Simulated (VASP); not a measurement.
Set up this calculation in VASP 6.6.1, as the native input.

- Task: relaxation of cell and atoms
- Functional: LDA
- Potentials or basis: VASP PAW LDA potentials, release 64 (Os)
- Cutoff: 600 eV
- k mesh: 15 × 15 × 15
- Occupations: gaussian, width 0.05 eV
- Spin: no spin polarisation
- Target pressure: 10 GPa
- Dipole correction: no
- Further INCAR settings: ALGO = Normal; EDIFF = 1e-06; IBRION = 2; EDIFFG = -0.01; NSW = 60; ISIF = 3

The structure of Os lies in POSCAR:

```
Os
1.0
    0.0000000000      2.6300000000      2.6300000000
    2.6300000000      0.0000000000      2.6300000000
    2.6300000000      2.6300000000      0.0000000000
Os
2
Direct
    0.0000000000      0.0000000000      0.0000000000
    0.2500000000      0.2500000000      0.2500000000
```

This isn't the form of Os at room conditions, which is hcp.

These files were run (other wordings do the same):

INCAR

```
SYSTEM = Os
PREC = Accurate ; ENCUT = 600
EDIFF = 1E-6 ; ISMEAR = 0
SIGMA = 0.05 ; LREAL = .False.
LASPH = .True. ; NELM = 60
ALGO = Normal ; ISIF = 3
LWAVE = .False. ; LCHARG = .False.
IBRION = 2 ; NSW = 60
EDIFFG = -0.01 ; PSTRESS = 100.0
```

KPOINTS

```
Automatic mesh
0
Gamma
  15 15 15
  0 0 0
```

Potentials or basis: VASP PAW LDA potentials, release 64 (Os).

The run is started by

```bash
$ cat potpaw_LDA.64/Os/POTCAR > POTCAR
$ mpirun -np 1 vasp_std > vasp.out
```

Results of the run:

| Quantity | Value |
| --- | --- |
| Relaxed volume | 19.56 Å³/atom |
| Relaxed cell | a = 3.810 Å, b = 3.810 Å, c = 3.810 Å, α = 60.00°, β = 60.00°, γ = 60.00° |
| Space group after relaxing (to 0.1 Å) | Fd-3m (No. 227) |
| Energy change on relaxing (the run minimises the enthalpy) | -178.7 meV/atom |
| Ionic steps | 18 |
| Pressure after relaxing | 10.1 GPa |
| Band gap on the k mesh | zero (bands 8 and 9 overlap by 1.18 eV) |

Caveat: the cell is relaxed towards a set pressure, so the run minimises the enthalpy, not the energy; spin-orbit coupling is left out, which moves the levels of the heavy elements.

Run time: 5.1 min on 1 thread of Intel(R) Xeon(R) Platinum 8259CL CPU @ 2.50GHz (Skylake/Cascade Lake), on a shared host, peak memory 0.2 GiB.
